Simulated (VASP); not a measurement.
# CsH (Fm-3m) in VASP: a series of runs, part 2 of 2

VASP 6.6.1. The steps go on from the part before.

### 3 Single point, r2SCAN, non-collinear spin, zero start, spin-orbit coupling

Input file POSCAR:

```
CsH
1.0
    0.0000000000      3.1880000000      3.1880000000
    3.1880000000      0.0000000000      3.1880000000
    3.1880000000      3.1880000000      0.0000000000
Cs H
1 1
Direct
    0.0000000000      0.0000000000      0.0000000000
    0.5000000000      0.5000000000      0.5000000000
```

Input file INCAR.step1:

```
PREC = Accurate
ENCUT = 520
ISMEAR = -1
SIGMA = 0.02
LREAL = F
LASPH = T
NELM = 150
MAGMOM = 0 0 0 0 0 0
LSORBIT = T
GGA_COMPAT = F
NBANDS = 22
GGA = PE
ALGO = Normal
EDIFF = 1E-4
LWAVE = T
LCHARG = F
```

Input file INCAR.step2:

```
PREC = Accurate
ENCUT = 520
EDIFF = 1E-6
ISMEAR = -1
SIGMA = 0.02
LREAL = F
LASPH = T
NELM = 150
ALGO = Normal
ISIF = 2
LWAVE = F
LCHARG = F
MAGMOM = 0 0 0 0 0 0
LORBIT = 11
LSORBIT = T
GGA_COMPAT = F
LORBMOM = T
METAGGA = R2SCAN
LMIXTAU = T
NBANDS = 22
ISTART = 1
```

Input file KPOINTS:

```
Automatic mesh
0
Gamma
  8 8 8
```

Potentials or basis: VASP PAW PBE potentials, release 64 (Cs_sv, H).

On the command line:

```
> cat potpaw_PBE.64/Cs_sv/POTCAR potpaw_PBE.64/H/POTCAR > POTCAR
> cp INCAR.step1 INCAR
> mpirun -np 1 vasp_ncl > vasp.out
> cp INCAR.step2 INCAR
> mpirun -np 1 vasp_ncl > vasp.out
```

OUTCAR:

```text
PREC = Accurate
   ENCUT = 520
   EDIFF = 1E-6
   ISMEAR = -1
   LREAL = F
   LASPH = T
   NELM = 150
   ISIF = 2
   LORBIT = 11
   LSORBIT = T
   METAGGA = R2SCAN
   ISTART = 1

 ion  position               nearest neighbor table
   1  0.000  0.000  0.000-
   2  0.500  0.500  0.500-

  LATTYP: Found a face centered cubic cell.
 ALAT       =     6.3760000000

  Lattice vectors:

 A1 = (   0.0000000000,   3.1880000000,   3.1880000000)
 A2 = (   3.1880000000,   0.0000000000,   3.1880000000)
 A3 = (   3.1880000000,   3.1880000000,   0.0000000000)

Analysis of symmetry for initial positions (statically):
=====================================================================
 Subroutine PRICEL returns:
 Original cell was already a primitive cell.

 Routine SETGRP: Setting up the symmetry group for a
 face centered cubic supercell.

 Subroutine GETGRP returns: Found 48 space group operations
 (whereof 48 operations were pure point group operations)
 out of a pool of 48 trial point group operations.

The static configuration has the point symmetry O_h .

Analysis of symmetry for dynamics (positions and initial velocities):
=====================================================================
 Subroutine PRICEL returns:
 Original cell was already a primitive cell.

 Routine SETGRP: Setting up the symmetry group for a
 face centered cubic supercell.

 Subroutine GETGRP returns: Found 48 space group operations
 (whereof 48 operations were pure point group operations)
 out of a pool of 48 trial point group operations.

The dynamic configuration has the point symmetry O_h .

Analysis of structural, dynamic, and magnetic symmetry:
=====================================================================
 Subroutine PRICEL returns:
 Original cell was already a primitive cell.

 Routine SETGRP: Setting up the symmetry group for a
 face centered cubic supercell.

 Subroutine GETGRP returns: Found 48 space group operations
 (whereof 48 operations were pure point group operations)
 out of a pool of 48 trial point group operations.

The overall configuration has the point symmetry O_h .

 Subroutine INISYM returns: Found 48 space group operations
 (whereof 48 operations are pure point group operations),
 and found     1 'primitive' translations

----------------------------------------------------------------------------------------

                                     Primitive cell

  volume of cell :      64.8015

  direct lattice vectors                    reciprocal lattice vectors
     0.000000000  3.188000000  3.188000000    -0.156838143  0.156838143  0.156838143
     3.188000000  0.000000000  3.188000000     0.156838143 -0.156838143  0.156838143
     3.188000000  3.188000000  0.000000000     0.156838143  0.156838143 -0.156838143

[... 737 lines left out ...]
     22       9.6518      0.00000

 [... further k-points ...]

------------------------ aborting loop because EDIFF is reached ----------------------------------------

  FORCE on cell =-STRESS in cart. coord.  units (eV):
  Direction    XX          YY          ZZ          XY          YZ          ZX
  --------------------------------------------------------------------------------------
  -------------------------------------------------------------------------------------
  Total        0.0118880      0.0118880      0.0118880      0.0000000      0.0000000     -0.0000000
  in kB        0.2939235      0.2939235      0.2939235      0.0000000      0.0000000     -0.0000000
  external PRESSURE =       0.2939235 kB  Pullay stress =       0.0000000 kB

 VOLUME and BASIS-vectors are now :
 -----------------------------------------------------------------------------
  energy-cutoff  :      520.00
  volume of cell :       64.80
      direct lattice vectors                 reciprocal lattice vectors
     0.000000000  3.188000000  3.188000000    -0.156838143  0.156838143  0.156838143
     3.188000000  0.000000000  3.188000000     0.156838143 -0.156838143  0.156838143
     3.188000000  3.188000000  0.000000000     0.156838143  0.156838143 -0.156838143

 POSITION                                       TOTAL-FORCE (eV/Angst)
 -----------------------------------------------------------------------------------
      0.00000      0.00000      0.00000         0.000000      0.000000      0.000000
      3.18800      3.18800      3.18800        -0.000000     -0.000000     -0.000000
 -----------------------------------------------------------------------------------
    total drift:                               -0.000000      0.000000      0.000000

  FREE ENERGIE OF THE ION-ELECTRON SYSTEM (eV)
  ---------------------------------------------------
  free  energy   TOTEN  =       -29.1427197810 eV

  energy  without entropy=      -29.1427197810  energy(sigma->0) =      -29.14271978

 orbital moment (x)

 # of ion     p       d       tot
 ----------------------------------------
  1         0.000   0.000   0.000
  2         0.000   0.000   0.000
 ----------------------------------------
            0.000   0.000   0.000

 orbital moment (y)

 # of ion     p       d       tot
 ----------------------------------------
  1         0.000  -0.000  -0.000
  2         0.000   0.000   0.000
 ----------------------------------------
            0.000  -0.000  -0.000

 orbital moment (z)

 # of ion     p       d       tot
 ----------------------------------------
  1         0.000   0.000   0.000
  2         0.000   0.000   0.000
 ----------------------------------------
            0.000   0.000   0.000

 Spin-Orbit-Coupling matrix elements

 Ion:    1  E_soc:     -0.3089977
 l=   1
     0.0000000    -0.0514934    -0.0514934
    -0.0514934     0.0000000    -0.0514934
    -0.0514934    -0.0514934     0.0000000
 l=   2
     0.0000000    -0.0000003     0.0000000    -0.0000003    -0.0000060
    -0.0000003     0.0000000    -0.0000045    -0.0000003    -0.0000015
     0.0000000    -0.0000045     0.0000000    -0.0000045     0.0000000
    -0.0000003    -0.0000003    -0.0000045     0.0000000    -0.0000015
    -0.0000060    -0.0000015     0.0000000    -0.0000015     0.0000000
 l=   3
     0.0000000     0.0000000     0.0000000     0.0000000     0.0000000     0.0000000     0.0000000
     0.0000000     0.0000000     0.0000000     0.0000000     0.0000000     0.0000000     0.0000000
     0.0000000     0.0000000     0.0000000     0.0000000     0.0000000     0.0000000     0.0000000
     0.0000000     0.0000000     0.0000000     0.0000000     0.0000000     0.0000000     0.0000000
     0.0000000     0.0000000     0.0000000     0.0000000     0.0000000     0.0000000     0.0000000
     0.0000000     0.0000000     0.0000000     0.0000000     0.0000000     0.0000000     0.0000000
     0.0000000     0.0000000     0.0000000     0.0000000     0.0000000     0.0000000     0.0000000

 Ion:    2  E_soc:     -0.0000000
 l=   1
     0.0000000    -0.0000000    -0.0000000
    -0.0000000     0.0000000    -0.0000000
    -0.0000000    -0.0000000     0.0000000
 l=   2
     0.0000000     0.0000000     0.0000000     0.0000000     0.0000000
     0.0000000     0.0000000     0.0000000     0.0000000     0.0000000
     0.0000000     0.0000000     0.0000000     0.0000000     0.0000000
     0.0000000     0.0000000     0.0000000     0.0000000     0.0000000
     0.0000000     0.0000000     0.0000000     0.0000000     0.0000000
 l=   3
     0.0000000     0.0000000     0.0000000     0.0000000     0.0000000     0.0000000     0.0000000
     0.0000000     0.0000000     0.0000000     0.0000000     0.0000000     0.0000000     0.0000000
     0.0000000     0.0000000     0.0000000     0.0000000     0.0000000     0.0000000     0.0000000
     0.0000000     0.0000000     0.0000000     0.0000000     0.0000000     0.0000000     0.0000000
     0.0000000     0.0000000     0.0000000     0.0000000     0.0000000     0.0000000     0.0000000
     0.0000000     0.0000000     0.0000000     0.0000000     0.0000000     0.0000000     0.0000000
     0.0000000     0.0000000     0.0000000     0.0000000     0.0000000     0.0000000     0.0000000

 total charge

# of ion       s       p       d       tot
------------------------------------------
    1        1.856   4.707   0.032   6.594
    2        0.495   0.000   0.000   0.495
--------------------------------------------------
tot          2.351   4.707   0.032   7.089

 magnetization (x)

# of ion       s       p       d       tot
------------------------------------------
    1        0.000   0.000   0.000   0.000
    2        0.000   0.000   0.000   0.000
--------------------------------------------------
tot          0.000   0.000   0.000   0.000

 magnetization (y)

# of ion       s       p       d       tot
------------------------------------------
    1        0.000   0.000   0.000   0.000
    2       -0.000   0.000   0.000  -0.000
--------------------------------------------------
tot          0.000   0.000   0.000   0.000

 magnetization (z)

# of ion       s       p       d       tot
------------------------------------------
    1        0.000   0.000   0.000   0.000
    2        0.000   0.000   0.000   0.000
--------------------------------------------------
tot          0.000   0.000   0.000   0.000
```

Wall time 6.2 min (1 thread of AMD EPYC 9R45 (Zen 5), shared host); peak memory 0.45 GiB.

Results:

* Free energy: -29.1427 eV
* Pressure: 0.0 GPa
* Net moment: 0.00 μB per cell
* Valence electrons inside the program's atomic spheres: Cs 6.59; H 0.49

Moments on the atoms (μB; x, y, z):
```
Cs  0.00 0.00 0.00
H   0.00 0.00 0.00
```

Caveat: the PAW data sets were made with another functional, which shifts forces and pressure a little.

### 4 Relaxation of the atoms, r2SCAN

This run uses another cell than the first one, of 30.46 Å³/atom.

Input file POSCAR:

```
CsH
1.0
    0.0000000000      3.1229205100      3.1229205100
    3.1229205100      0.0000000000      3.1229205100
    3.1229205100      3.1229205100      0.0000000000
Cs H
1 1
Direct
    0.0000000000      0.0000000000      0.0000000000
    0.5000000000      0.5000000000      0.5000000000
```

Input file INCAR.step1:

```
ALGO = Normal
EDIFF = 1E-4
ENCUT = 520
GGA = PE
ISMEAR = -1
LASPH = T
LCHARG = F
LREAL = F
LWAVE = T
NELM = 80
PREC = Accurate
SIGMA = 0.02
```

Input file INCAR.step2:

```
ALGO = Normal
EDIFF = 1E-7
EDIFFG = -0.01
ENCUT = 520
IBRION = 2
ISIF = 2
ISMEAR = -1
ISTART = 1
LASPH = T
LCHARG = F
LMIXTAU = T
LREAL = F
LWAVE = F
METAGGA = R2SCAN
NELM = 80
NSW = 50
PREC = Accurate
SIGMA = 0.02
```

Input file KPOINTS:

```
k-points
0
Gamma
  8 8 8
```

Potentials or basis: VASP PAW PBE potentials, release 64 (Cs_sv, H).

On the command line:

```
> cat potpaw_PBE.64/Cs_sv/POTCAR potpaw_PBE.64/H/POTCAR > POTCAR
> cp INCAR.step1 INCAR
> mpirun -np 1 vasp_std > vasp.out
> cp INCAR.step2 INCAR
> mpirun -np 1 vasp_std > vasp.out
```

OUTCAR:

```text
EDIFF = 1E-7
   EDIFFG = -0.01
   ENCUT = 520
   IBRION = 2
   ISIF = 2
   ISMEAR = -1
   ISTART = 1
   LASPH = T
   LREAL = F
   METAGGA = R2SCAN
   NELM = 80
   NSW = 50
   PREC = Accurate

 ion  position               nearest neighbor table
   1  0.000  0.000  0.000-
   2  0.500  0.500  0.500-

  LATTYP: Found a face centered cubic cell.
 ALAT       =     6.2458410200

  Lattice vectors:

 A1 = (   0.0000000000,   3.1229205100,   3.1229205100)
 A2 = (   3.1229205100,   0.0000000000,   3.1229205100)
 A3 = (   3.1229205100,   3.1229205100,   0.0000000000)

Analysis of symmetry for initial positions (statically):
=====================================================================
 Subroutine PRICEL returns:
 Original cell was already a primitive cell.

 Routine SETGRP: Setting up the symmetry group for a
 face centered cubic supercell.

 Subroutine GETGRP returns: Found 48 space group operations
 (whereof 48 operations were pure point group operations)
 out of a pool of 48 trial point group operations.

[... 169 lines left out ...]

 k-point     1 :       0.0000    0.0000    0.0000
  band No.  band energies     occupation
      1     -21.9130      2.00000
      2      -7.9283      2.00000
      3      -7.9283      2.00000
      4      -7.9283      2.00000
      5      -1.5844      2.00000
      6       5.8725      0.00000
      7       5.8725      0.00000
      8       5.8725      0.00000
      9       6.7602      0.00000
[... 265 lines left out ...]
 k-point    24 :      -0.3750    0.2500    0.1250
  band No.  band energies     occupation
      1     -21.7920      2.00000
      2      -8.7767      2.00000
      3      -8.2884      2.00000
      4      -8.1201      2.00000
      5      -0.2636      2.00000
      6       3.6209      0.00000
      7       5.1476      0.00000
      8       6.1201      0.00000
      9       8.3363      0.00000

 [... further k-points ...]

------------------------ aborting loop because EDIFF is reached ----------------------------------------

  FORCE on cell =-STRESS in cart. coord.  units (eV):
  Direction    XX          YY          ZZ          XY          YZ          ZX
  --------------------------------------------------------------------------------------
  -------------------------------------------------------------------------------------
  Total        0.2797406      0.2797406      0.2797406      0.0000000      0.0000000      0.0000000
  in kB        7.3578914      7.3578914      7.3578914      0.0000000      0.0000000      0.0000000
  external PRESSURE =       7.3578914 kB  Pullay stress =       0.0000000 kB

 VOLUME and BASIS-vectors are now :
 -----------------------------------------------------------------------------
  energy-cutoff  :      520.00
  volume of cell :       60.91
      direct lattice vectors                 reciprocal lattice vectors
     0.000000000  3.122920510  3.122920510    -0.160106541  0.160106541  0.160106541
     3.122920510  0.000000000  3.122920510     0.160106541 -0.160106541  0.160106541
     3.122920510  3.122920510  0.000000000     0.160106541  0.160106541 -0.160106541

 POSITION                                       TOTAL-FORCE (eV/Angst)
 -----------------------------------------------------------------------------------
      0.00000      0.00000      0.00000         0.000000     -0.000000      0.000000
      3.12292      3.12292      3.12292         0.000000      0.000000     -0.000000
 -----------------------------------------------------------------------------------
    total drift:                               -0.000000      0.000000      0.000000

  FREE ENERGIE OF THE ION-ELECTRON SYSTEM (eV)
  ---------------------------------------------------
  free  energy   TOTEN  =       -28.9789245161 eV

  energy  without entropy=      -28.9789245161  energy(sigma->0) =      -28.97892452

 reached required accuracy - stopping structural energy minimisation
```

OSZICAR.step1:

```text
N       E                     dE             d eps       ncg     rms          rms(c)
DAV:   1     0.462857438511E+02    0.46286E+02   -0.41271E+03   522   0.909E+02
DAV:   2    -0.229385569885E+01   -0.48580E+02   -0.47345E+02   670   0.133E+02
DAV:   3    -0.536860923886E+01   -0.30748E+01   -0.30732E+01   585   0.399E+01
DAV:   4    -0.539152809255E+01   -0.22919E-01   -0.22917E-01   785   0.397E+00
DAV:   5    -0.539156797710E+01   -0.39885E-04   -0.39884E-04   702   0.134E-01    0.384E+00
DAV:   6    -0.466230913545E+01    0.72926E+00   -0.82560E-01   572   0.403E+00    0.163E+00
DAV:   7    -0.451360516819E+01    0.14870E+00   -0.95443E-01   590   0.372E+00    0.670E-01
DAV:   8    -0.453920208918E+01   -0.25597E-01   -0.85323E-02   541   0.150E+00    0.345E-01
DAV:   9    -0.453343383882E+01    0.57683E-02   -0.21441E-02   661   0.685E-01    0.461E-02
DAV:  10    -0.453383996290E+01   -0.40612E-03   -0.25493E-03   601   0.252E-01    0.665E-02
DAV:  11    -0.453375646259E+01    0.83500E-04   -0.37052E-04   552   0.907E-02
   1 F= -.45337565E+01 E0= -.45337565E+01  d E =-.276771E-11
```

Wall time 52 s (1 thread of AMD EPYC 9R45 (Zen 5), shared host); peak memory 0.18 GiB.

Results:

```
Free energy             : -28.9789 eV
Pressure after relaxing : 0.7 GPa
Band gap on the k mesh  : 2.59 eV
```

Final structure:
```
Cs H
1.0
     0.00000    3.12292    3.12292
     3.12292    0.00000    3.12292
     3.12292    3.12292    0.00000
Cs H
1 1
Cartesian
  0.0000 0.0000 0.0000
  3.1229 3.1229 3.1229
```

Levels at points of the mesh, in eV from the valence-band top:
```tsv
k point	band 1	band 2	band 3	band 4	band 5	band 6	band 7	band 8	band 9
(0.00, 0.00, 0.00)	-22.11	-8.12	-8.12	-8.12	-1.78	5.68	5.68	5.68	6.57
(0.50, 0.00, 0.00)	-22.00	-9.12	-8.23	-8.23	0.00	2.59	5.22	5.22	8.01
(0.50, 0.50, 0.00)	-21.97	-8.96	-8.44	-8.44	-1.33	3.37	6.34	8.92	9.25
```

Caveat: the relaxation stopped at its first step, so nothing moved; the PAW data sets were made with another functional, which shifts forces and pressure a little; spin-orbit coupling is left out, which moves the levels of the heavy elements.

### 5 Relaxation of the atoms, r2SCAN

This run uses another cell than the first one, of 31.10 Å³/atom.

Input file POSCAR:

```
CsH
1.0
    0.0000000000      3.1449136400      3.1449136400
    3.1449136400      0.0000000000      3.1449136400
    3.1449136400      3.1449136400      0.0000000000
Cs H
1 1
Direct
    0.0000000000      0.0000000000      0.0000000000
    0.5000000000      0.5000000000      0.5000000000
```

Input file INCAR.step1:

```
SYSTEM = CsH
PREC = Accurate ; ENCUT = 520
ISMEAR = -1 ; SIGMA = 0.02
LREAL = .FALSE. ; LASPH = .TRUE.
NELM = 100 ; GGA = PE
ALGO = Normal ; EDIFF = 1E-4
LWAVE = .TRUE. ; LCHARG = .FALSE.
```

Input file INCAR.step2:

```
SYSTEM = CsH
PREC = Accurate ; ENCUT = 520
EDIFF = 1E-6 ; ISMEAR = -1
SIGMA = 0.02 ; LREAL = .FALSE.
LASPH = .TRUE. ; NELM = 100
ALGO = Normal ; ISIF = 2
LWAVE = .FALSE. ; LCHARG = .FALSE.
METAGGA = R2SCAN ; LMIXTAU = .TRUE.
IBRION = 2 ; NSW = 50
EDIFFG = -0.01 ; ISTART = 1
```

Input file KPOINTS:

```
regular mesh
0
G
  8 8 8
  0 0 0
```

On the command line:

```
> cat potpaw_PBE.64/Cs_sv/POTCAR potpaw_PBE.64/H/POTCAR > POTCAR
> cp INCAR.step1 INCAR
> mpirun -np 1 vasp_std > vasp.out
> cp INCAR.step2 INCAR
> mpirun -np 1 vasp_std > vasp.out
```

It took 47 s on 1 thread of AMD EPYC 9R45 (Zen 5), shared host; peak memory 0.18 GiB.

The run converged. Its results:

```
Free energy             : -28.9841 eV
Pressure after relaxing : 0.5 GPa
Band gap on the k mesh  : 2.61 eV
```

Final structure:
```
Cs H
1.0
     0.00000    3.14491    3.14491
     3.14491    0.00000    3.14491
     3.14491    3.14491    0.00000
Cs H
1 1
Direct
  0.00000 0.00000 0.00000
  0.50000 0.50000 0.50000
```

Levels at points of the mesh, in eV from the valence-band top:
```tsv
k point	band 1	band 2	band 3	band 4	band 5	band 6	band 7	band 8	band 9
(0.00, 0.00, 0.00)	-22.09	-8.13	-8.13	-8.13	-1.73	5.68	5.68	5.68	6.49
(0.50, 0.00, 0.00)	-22.00	-9.08	-8.24	-8.24	0.00	2.61	5.23	5.23	7.93
(0.50, 0.50, 0.00)	-21.97	-8.93	-8.44	-8.44	-1.27	3.42	6.25	8.82	9.16
```

Caveat: the relaxation stopped at its first step, so nothing moved; the PAW data sets were made with another functional, which shifts forces and pressure a little; spin-orbit coupling is left out, which moves the levels of the heavy elements.

### 6 Summary

| task | spin | cell | cutoff (eV) | gap on the mesh (eV) | pressure (GPa) |
| --- | --- | --- | --- | --- | --- |
| relaxation of cell and atoms | off | relaxed from a = 4.509 Å, angles 60.0°, 2 atoms | 600 | 2.67 | 0.0 |
| single point | non-collinear, zero start, SOC | a = 4.509 Å, angles 60.0°, 2 atoms | 520 | - | 0.0 |
| relaxation of the atoms | off | atoms relaxed from a = 4.416 Å, angles 60.0°, 2 atoms | 520 | 2.59 | 0.7 |
| relaxation of the atoms | off | atoms relaxed from a = 4.448 Å, angles 60.0°, 2 atoms | 520 | 2.61 | 0.5 |

Alike in all rows: level r2SCAN; potentials or basis VASP PAW PBE potentials, release 64 (Cs_sv, H); k mesh 8 × 8 × 8; smearing fermi-dirac 0.02 eV.

Caveats: the PAW data sets were made with another functional, which shifts forces and pressure a little; spin-orbit coupling is left out, which moves the levels of the heavy elements (at least some runs); the relaxation stopped at its first step, so nothing moved (at least some runs).

Absolute energies hang on the potentials; compare differences alone.
